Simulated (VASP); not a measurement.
# TlAgS2 (P-4m2) in VASP: relaxation of cell and atoms with r2SCAN

Aim: the relaxation of cell and atoms of TlAgS2 with r2SCAN.

Program: VASP 6.6.1. These are calculated values, not measurements. Logs are shortened: lines on timing, memory, paths and dates and some standing lists are left out, and cuts for length are marked.

## (1) The cell of the first run

It takes space group P-4m2 (No. 115, tetragonal). The conventional cell has a = 4.203 Å, b = 4.203 Å, c = 5.993 Å, α = 90.00°, β = 90.00°, γ = 90.00°. Ag (site symmetry -4m2) has 4 S at 2.55 Å within 3.4 Å. S (site symmetry 2mm) has 2 Ag at 2.55 Å and 2 Tl at 2.61 Å within 3.4 Å. Within 3.4 Å of Tl (site symmetry -4m2) lie 4 S at 2.61 Å.

## (2) Relaxation of cell and atoms, r2SCAN

File POSCAR:

```
TlAgS2
1.0
    4.2030284627      0.0000000000      0.0000000000
    0.0000000000      4.2030284627      0.0000000000
    0.0000000000      0.0000000000      5.9926907501
Ag S Tl
1 2 1
Direct
    0.0000000000      0.0000000000      0.0000000000
    0.0000000000      0.5000000000      0.2408631092
    0.5000000000      0.0000000000      0.7591368908
    0.5000000000      0.5000000000      0.5000000000
```

File INCAR.step1:

```
SYSTEM = TlAgS2
PREC = Accurate
ENCUT = 600
ISMEAR = -1
SIGMA = 0.02
LREAL = .False.
LASPH = .True.
NELM = 80
GGA = PE
ALGO = Normal
EDIFF = 1E-4
LWAVE = .True.
LCHARG = .False.
```

File INCAR.step2:

```
SYSTEM = TlAgS2
PREC = Accurate
ENCUT = 600
EDIFF = 1E-6
ISMEAR = -1
SIGMA = 0.02
LREAL = .False.
LASPH = .True.
NELM = 80
ALGO = Normal
ISIF = 3
LWAVE = .False.
LCHARG = .False.
METAGGA = R2SCAN
LMIXTAU = .True.
IBRION = 2
NSW = 80
EDIFFG = -0.005
ISTART = 1
```

File KPOINTS:

```
regular mesh
0
Gamma
  6 6 4
  0 0 0
```

Potentials or basis: VASP PAW PBE potentials, release 64 (Ag, S, Tl_d).

On the command line:

```bash
$ cat potpaw_PBE.64/Ag/POTCAR potpaw_PBE.64/S/POTCAR potpaw_PBE.64/Tl_d/POTCAR > POTCAR
$ cp INCAR.step1 INCAR
$ mpirun -np 1 vasp_std > vasp.out
$ cp INCAR.step2 INCAR
$ mpirun -np 1 vasp_std > vasp.out
```

OUTCAR:

```text
SYSTEM = TlAgS2
   PREC = Accurate
   ENCUT = 600
   EDIFF = 1E-6
   ISMEAR = -1
   LREAL = .False.
   LASPH = .True.
   NELM = 80
   ISIF = 3
   METAGGA = R2SCAN
   IBRION = 2
   NSW = 80
   EDIFFG = -0.005
   ISTART = 1

 ion  position               nearest neighbor table
   1  0.000  0.000  0.000-   2 2.55   3 2.55   2 2.55   3 2.55
   2  0.000  0.500  0.241-   1 2.55   1 2.55   4 2.61   4 2.61
   3  0.500  0.000  0.759-   1 2.55   1 2.55   4 2.61   4 2.61
   4  0.500  0.500  0.500-   2 2.61   3 2.61   3 2.61   2 2.61

  LATTYP: Found a simple tetragonal cell.
 ALAT       =     4.2030284627
 C/A-ratio  =     1.4258030378

  Lattice vectors:

 A1 = (   4.2030284627,   0.0000000000,   0.0000000000)
 A2 = (   0.0000000000,   4.2030284627,   0.0000000000)
 A3 = (   0.0000000000,   0.0000000000,   5.9926907501)

Analysis of symmetry for initial positions (statically):
=====================================================================
 Subroutine PRICEL returns:
 Original cell was already a primitive cell.

 Routine SETGRP: Setting up the symmetry group for a
 simple tetragonal supercell.

 Subroutine GETGRP returns: Found  8 space group operations
 (whereof  8 operations were pure point group operations)
 out of a pool of 16 trial point group operations.

The static configuration has the point symmetry D_2d.

Analysis of symmetry for dynamics (positions and initial velocities):
=====================================================================
 Subroutine PRICEL returns:
 Original cell was already a primitive cell.

 Routine SETGRP: Setting up the symmetry group for a
 simple tetragonal supercell.

 Subroutine GETGRP returns: Found  8 space group operations
 (whereof  8 operations were pure point group operations)
 out of a pool of 16 trial point group operations.

The dynamic configuration has the point symmetry D_2d.

 Subroutine INISYM returns: Found  8 space group operations
 (whereof  8 operations are pure point group operations),
 and found     1 'primitive' translations

----------------------------------------------------------------------------------------

                                     Primitive cell

  volume of cell :     105.8636

  direct lattice vectors                    reciprocal lattice vectors
     4.203028463  0.000000000  0.000000000     0.237923680  0.000000000  0.000000000
     0.000000000  4.203028463  0.000000000     0.000000000  0.237923680  0.000000000
     0.000000000  0.000000000  5.992690750     0.000000000  0.000000000  0.166869949

  length of vectors
     4.203028463  4.203028463  5.992690750     0.237923680  0.237923680  0.166869949

  position of ions in fractional coordinates (direct lattice)
     0.000000000  0.000000000  0.000000000
     0.000000000  0.500000000  0.240863109
     0.500000000  0.000000000  0.759136891
     0.500000000  0.500000000  0.500000000

  ion indices of the primitive-cell ions
   primitive index   ion index
                 1           1
                 2           2
                 3           3
                 4           4

----------------------------------------------------------------------------------------

 KPOINTS: regular mesh

Automatic generation of k-mesh.
 Grid dimensions read from file:
 generate k-points for:    6    6    4

 Generating k-lattice:

  Cartesian coordinates                     Fractional coordinates (reciprocal lattice)
     0.039653947  0.000000000  0.000000000     0.166666667  0.000000000  0.000000000
     0.000000000  0.039653947  0.000000000     0.000000000  0.166666667  0.000000000
     0.000000000  0.000000000  0.041717487     0.000000000  0.000000000  0.250000000

  Length of vectors
     0.039653947  0.039653947  0.041717487

  Shift w.r.t. Gamma in fractional coordinates (k-lattice)
     0.000000000  0.000000000  0.000000000

 Subroutine IBZKPT returns following result:
 ===========================================

 Found     30 irreducible k-points:

 Following reciprocal coordinates:
            Coordinates               Weight
  0.000000  0.000000  0.000000      1.000000
  0.166667  0.000000  0.000000      4.000000
  0.333333  0.000000  0.000000      4.000000
  0.500000  0.000000  0.000000      2.000000
  0.166667  0.166667  0.000000      4.000000
  0.333333  0.166667  0.000000      8.000000
[... 16 lines left out ...]
  0.333333  0.000000  0.500000      4.000000
  0.500000  0.000000  0.500000      2.000000
 [... further k-points ...]
   k-points           NKPTS =     30   k-points in BZ     NKDIM =     30   number of bands    NBANDS=     22
   number of dos      NEDOS =    301   number of ions     NIONS =      4
   total plane-waves  NPLWV =  62208
   dimension x,y,z NGX =    36 NGY =   36 NGZ =   48
   dimension x,y,z NGXF=    72 NGYF=   72 NGZF=   96
   ions per type =               1   2   1
   NGX,Y,Z   is equivalent  to a cutoff of  14.24, 14.24, 13.32 a.u.
   NGXF,Y,Z  is equivalent  to a cutoff of  28.48, 28.48, 26.63 a.u.
 SYSTEM =  TlAgS2
   PREC   = accura    normal or accurate (medium, high low for compatibility)
   ISTART =      1    job   : 0-new  1-cont  2-samecut
   ICHARG =      0    charge: 1-file 2-atom 10-const
   ISPIN  =      1    spin polarized calculation?
   LNONCOLLINEAR =      F non collinear calculations
   LSORBIT =      F    spin-orbit coupling
   LASPH  =      T    aspherical Exc in radial PAW
   ENCUT  =  600.0 eV  44.10 Ry    6.64 a.u.   8.39  8.39 11.97*2*pi/ulx,y,z
   NELM   =     80;   NELMIN=  2; NELMDL=  0     # of ELM steps
   EDIFF  = 0.1E-05   stopping-criterion for ELM
   LREAL  =      F    real-space projection
   EDIFFG = -.5E-02   stopping-criterion for IOM
   NSW    =     80    number of steps for IOM
   IBRION =      2    ionic relax: 0-MD 1-quasi-New 2-CG
   NFREE  =      1    steps in history (QN), initial steepest desc. (CG)
   ISIF   =      3    stress and relaxation
   ISYM   =      2    0-nonsym 1-usesym 2-fastsym
   POTIM  = 0.5000    time-step for ionic-motion
   TEBEG  =    0.0;   TEEND  =   0.0 temperature during run
   PSTRESS=    0.0 pullay stress
   NELECT =      36.0000    total number of electrons
   NUPDOWN=      -1.0000    fix difference up-down
   EMIN   =  10.00;   EMAX   =-10.00  energy-range for DOS
   EFERMI =   0.00;   METHOD = LEGACY
   ISMEAR =    -1;   SIGMA  =   0.02  broadening in eV -4-tet -1-fermi 0-gaus
   EFERMI_NEDOS =   21; number of points for ismear=-14 and -15
   IALGO  =     38    algorithm
   IMIX   =      4    mixing-type and parameters
     AMIX     =   0.40;   BMIX     =  1.00
     AMIX_MAG =   1.60;   BMIX_MAG =  1.00
  volume/ion in A,a.u.               =      26.47       178.60
  Fermi-wavevector in a.u.,A,eV,Ry     =   1.142686  2.159363 17.765546  1.305731
  Thomas-Fermi vector in A             =   2.279383
   LORBIT       =      0    0 simple, 1 ext, 2 COOP (PROOUT), +10 PAW based schemes
   METAGGA = R2SCAN    functional components
   LHFCALC =     F    Hartree Fock is set to
   AEXX    =    0.0000 exact exchange contribution
   IVDW    =     0    specifies the selected vdW correction
   LEPSILON=     F    determine dielectric tensor
   LRPA    =     F    only Hartree local field effects (RPA)
 conjugate gradient relaxation of ions
 non-spin polarized calculation
  energy-cutoff  :      600.00
  volume of cell :      105.86
 maximum number of plane-waves:      3563
 NGX is ok and might be reduce to    36

--------------------------------------- Ionic step        1  -------------------------------------------

 number of electron      36.0000005 magnetization

 Free energy of the ion-electron system (eV)
  ---------------------------------------------------
  ext. energy  EPLUGINS =         0.00000000
  ---------------------------------------------------
  free energy    TOTEN  =       -91.38710355 eV

  energy without entropy =      -91.38657962  energy(sigma->0) =      -91.38684159

------------------------ aborting loop because EDIFF is reached ----------------------------------------

  FORCE on cell =-STRESS in cart. coord.  units (eV):
  Direction    XX          YY          ZZ          XY          YZ          ZX
  --------------------------------------------------------------------------------------
  -------------------------------------------------------------------------------------
  Total       -1.1138584     -1.1138584     -1.0721272      0.0000000      0.0000000      0.0000000
  in kB      -16.8575341    -16.8575341    -16.2259582      0.0000000      0.0000000      0.0000000
  external PRESSURE =     -16.6470088 kB  Pullay stress =       0.0000000 kB
[... 95 lines left out ...]
  FREE ENERGIE OF THE ION-ELECTRON SYSTEM (eV)
  ---------------------------------------------------
  free  energy   TOTEN  =       -91.4064469934 eV

  energy  without entropy=      -91.4059410899  energy(sigma->0) =      -91.40619404

[... ionic steps 4 to 7 ...]

--------------------------------------- Ionic step        8  -------------------------------------------

 number of electron      36.0000002 magnetization

------------------------ aborting loop because EDIFF is reached ----------------------------------------

  FORCE on cell =-STRESS in cart. coord.  units (eV):
  Direction    XX          YY          ZZ          XY          YZ          ZX
  --------------------------------------------------------------------------------------
  -------------------------------------------------------------------------------------
  Total       -0.0529552     -0.0529552     -0.0405902      0.0000000      0.0000000      0.0000000
  in kB       -0.8255722     -0.8255722     -0.6328011      0.0000000      0.0000000      0.0000000
  external PRESSURE =      -0.7613152 kB  Pullay stress =       0.0000000 kB
[... 61 lines left out ...]
  energy  without entropy=      -91.4074644029  energy(sigma->0) =      -91.40772217

--------------------------------------- Ionic step       10  -------------------------------------------

 number of electron      36.0000001 magnetization

 Free energy of the ion-electron system (eV)
  ---------------------------------------------------
  ext. energy  EPLUGINS =         0.00000000
  ---------------------------------------------------
  free energy    TOTEN  =       -91.40808574 eV

  energy without entropy =      -91.40756957  energy(sigma->0) =      -91.40782766

 E-fermi :   3.7148     XC(G=0):  -9.7564

 val. band max:        3.7106177256   @ k =   0.0000   0.0000   0.0000
 cond. band min:       4.0980256380   @ k =   0.5000   0.0000   0.5000
 fundamental gap:      0.3874079124
 Fermi energy:         3.7147949681

 k-point     1 :       0.0000    0.0000    0.0000
  band No.  band energies     occupation
      1     -10.1898      2.00000
      2      -9.8583      2.00000
      3      -8.1914      2.00000
      4      -8.1914      2.00000
      5      -8.0371      2.00000
      6      -7.8971      2.00000
[... 574 lines left out ...]
      6      -7.7119      2.00000
[... 14 lines left out ...]
     21       9.5577      0.00000
     22       9.6506      0.00000

 [... further k-points ...]

------------------------ aborting loop because EDIFF is reached ----------------------------------------

  FORCE on cell =-STRESS in cart. coord.  units (eV):
  Direction    XX          YY          ZZ          XY          YZ          ZX
  --------------------------------------------------------------------------------------
  -------------------------------------------------------------------------------------
  Total        0.0062751      0.0062751      0.0087155      0.0000000      0.0000000      0.0000000
  in kB        0.0979765      0.0979765      0.1360794      0.0000000      0.0000000      0.0000000
  external PRESSURE =       0.1106775 kB  Pullay stress =       0.0000000 kB
[... 19 lines left out ...]
  FREE ENERGIE OF THE ION-ELECTRON SYSTEM (eV)
  ---------------------------------------------------
  free  energy   TOTEN  =       -91.4080857422 eV

  energy  without entropy=      -91.4075695740  energy(sigma->0) =      -91.40782766

 reached required accuracy - stopping structural energy minimisation
```

Wall time 38 min (1 thread of Oxide Virtual Turin-like, shared host); peak memory 0.3 GiB.

What came out:

| Quantity | Value |
| --- | --- |
| Free energy | -91.4081 eV |
| Relaxed volume | 25.65 Å³/atom |
| Relaxed cell | a = 4.137 Å, b = 4.137 Å, c = 5.996 Å, α = 90.00°, β = 90.00°, γ = 90.00° |
| Space group after relaxing (to 0.1 Å) | P-4m2 (No. 115) |
| Energy gained by relaxing | 5.2 meV/atom |
| Ionic steps | 10 |
| Pressure after relaxing | 0.0 GPa |
| Band gap on the k mesh | zero (filled and empty bands touch) |

The path:
| step | energy change (eV) | largest force (eV/Å) | pressure (GPa) | volume (Å³) |
| --- | --- | --- | --- | --- |
| 1 | 0.0000 | 0.1584 | -1.66 | 105.86 |
| 2 | -0.0183 | 0.0519 | 0.47 | 101.71 |
| 3 | -0.0193 | 0.0733 | 0.05 | 102.45 |
| 4 | -0.0199 | 0.0503 | 0.04 | 102.50 |
| 5 | -0.0204 | 0.0222 | 0.01 | 102.65 |
| 6 | -0.0204 | 0.0152 | 0.00 | 102.63 |
| 7 | -0.0206 | 0.0108 | -0.02 | 102.67 |
| 8 | -0.0209 | 0.0013 | -0.08 | 102.77 |
| 9 | -0.0209 | 0.0031 | 0.14 | 102.38 |
| 10 | -0.0210 | 0.0002 | 0.01 | 102.62 |

Final structure:
```cif
data_structure
_symmetry_space_group_name_H-M 'P 1'
_symmetry_Int_Tables_number 1
_cell_length_a 4.1371
_cell_length_b 4.1371
_cell_length_c 5.9956
_cell_angle_alpha 90.000
_cell_angle_beta 90.000
_cell_angle_gamma 90.000
_cell_volume 102.62
loop_
_atom_site_label
_atom_site_type_symbol
_atom_site_fract_x
_atom_site_fract_y
_atom_site_fract_z
_atom_site_occupancy
Ag1 Ag 0.00000 0.00000 0.00000 1
S1 S 0.00000 0.50000 0.24420 1
S2 S 0.50000 0.00000 0.75580 1
Tl1 Tl 0.50000 0.50000 0.50000 1
```

Levels at points of the mesh, in eV from the Fermi level:
| k point | band 15 | band 16 | band 17 | band 18 | band 19 | band 20 | band 21 | band 22 |
| --- | --- | --- | --- | --- | --- | --- | --- | --- |
| (0.00, 0.00, 0.00) | -2.73 | -0.33 | -0.21 | 0.00 | 0.00 | 3.07 | 4.04 | 5.83 |
| (0.50, 0.00, 0.00) | -2.67 | -1.82 | -1.68 | -0.42 | 1.50 | 4.99 | 5.15 | 5.90 |
| (0.50, 0.50, 0.00) | -2.72 | -2.12 | -2.12 | -1.64 | 1.91 | 3.14 | 3.14 | 5.08 |
| (0.00, 0.00, 0.50) | -2.17 | -2.17 | -0.64 | -0.64 | 1.42 | 2.88 | 4.76 | 5.09 |
| (0.50, 0.00, 0.50) | -1.77 | -1.35 | -0.72 | -0.39 | 0.38 | 3.46 | 5.84 | 5.94 |
| (0.50, 0.50, 0.50) | -2.53 | -2.53 | -2.23 | -1.95 | 2.29 | 4.77 | 4.77 | 6.45 |

Caveat: the PAW data sets were made with another functional, which shifts forces and pressure a little; spin-orbit coupling is left out, which moves the levels of the heavy elements.

The gap in the log of VASP goes by the Fermi energy; the results here count the filled bands.